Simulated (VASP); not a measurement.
Crystal: Si4C3.

```
Si C
1.0
    -3.04966    3.04966    3.04966
     3.04966   -3.04966    3.04966
     3.04966    3.04966   -3.04966
Si C
4 3
Cartesian
  1.5248 1.5248 1.5248
  1.5248 1.5248 -1.5248
  1.5248 -1.5248 1.5248
  -1.5248 1.5248 1.5248
  3.0497 0.0000 0.0000
  0.0000 3.0497 0.0000
  0.0000 0.0000 3.0497
```

The cell was generated, and may not be a known phase.

```yaml
Program: VASP 6.6.1
Task: relaxation of cell and atoms
Functional: PBE
Potentials_or_basis: VASP PAW PBE potentials, release 64 (Si, C)
Cutoff: 600 eV
k_mesh: 4 × 4 × 4
Occupations: gaussian, width 0.2 eV
Spin: no spin polarisation
```

At the start: pressure -21.4 GPa; volume 16.21 Å³/atom.

How do energy, volume and symmetry change on relaxing?

Over 3 steps the energy falls by 572.1 meV/atom and the volume is 10.48 Å³/atom (-35.3 %); space group Im-3m (No. 229, to 0.1 Å) before and after.

Step by step:
| step | energy change (eV) | largest force (eV/Å) | pressure (GPa) | volume (Å³) |
| --- | --- | --- | --- | --- |
| 1 | 0.0000 | 0.0000 | -21.36 | 113.45 |
| 2 | -3.6806 | 0.0000 | -11.39 | 81.54 |
| 3 | -4.0050 | 0.0000 | 0.03 | 73.37 |

Final structure:
```
Si C
1.0
    -2.63720    2.63720    2.63720
     2.63720   -2.63720    2.63720
     2.63720    2.63720   -2.63720
Si C
4 3
Cartesian
  1.3186 1.3186 1.3186
  1.3186 1.3186 -1.3186
  1.3186 -1.3186 1.3186
  -1.3186 1.3186 1.3186
  2.6372 0.0000 0.0000
  0.0000 2.6372 0.0000
  0.0000 0.0000 2.6372
```

Caveat: the k points lie up to 0.42 Å⁻¹ apart in the final cell, too coarse for converged energies and pressures of a metal; the volume moved by over 15 % at a fixed basis, so the end points are rough.

Time and hardware: the PBE cell relaxation behind this (7 atoms in its input) took 67 s on one MPI rank of Intel Xeon 8481C. Launch command: `mpirun -np 1 vasp_std > vasp.out`. The host was shared with other jobs, which can slow a run.
